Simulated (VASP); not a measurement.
Crystal: NbAs.

```
CELL_PARAMETERS angstrom
-1.74856 1.74856 5.91685
1.74856 -1.74856 5.91685
1.74856 1.74856 -5.91685
ATOMIC_POSITIONS crystal
Nb 0.50000 0.00000 0.50000
Nb 0.75000 0.75000 0.00000
As 0.91600 0.41600 0.50000
As 0.16600 0.16600 0.00000
```

Base run:

| Quantity | Value |
| --- | --- |
| Program | VASP 6.6.1 |
| Functional | PBEsol |
| Potentials or basis | VASP PAW PBE potentials, release 64 (Nb_sv, As) |
| Cutoff | 520 eV |
| k mesh | 11 × 11 × 11 |
| Occupations | fermi-dirac, width 0.05 eV |
| Spin | no spin polarisation |

Its results: band gap on the k mesh 0.02 eV (least direct gap 0.05 eV); pressure -8.3 GPa; largest force 0.243 eV/Å.

Question: The run is repeated on the same cell with these changes: functional from PBEsol to r2SCAN; further incar settings from ALGO = Normal; EDIFF = 1e-06; NBANDS = 26 to ALGO = Normal; EDIFF = 1e-07; NBANDS = 26. What comes out?

Answer: Band gap on the k mesh zero (bands 18 and 19 overlap by 0.03 eV); pressure -4.7 GPa; largest force 0.232 eV/Å.

Caveats: the cell stands under tension; the PAW data sets were made with another functional, which shifts forces and pressure a little; the smearing spreads over this small gap (at least some runs).

A k mesh can miss the band edges.

Wall times with 4 atoms in the input: PBEsol single point, 3.3 min on one MPI rank of Intel Xeon 6975P-C (Granite Rapids); r2SCAN single point, 55 min on one MPI rank of virtual AMD Turin. Launch command: `mpirun -np 1 vasp_std > vasp.out`. Each time covers all that its run computed. The hosts were shared with other jobs, which can slow a run.
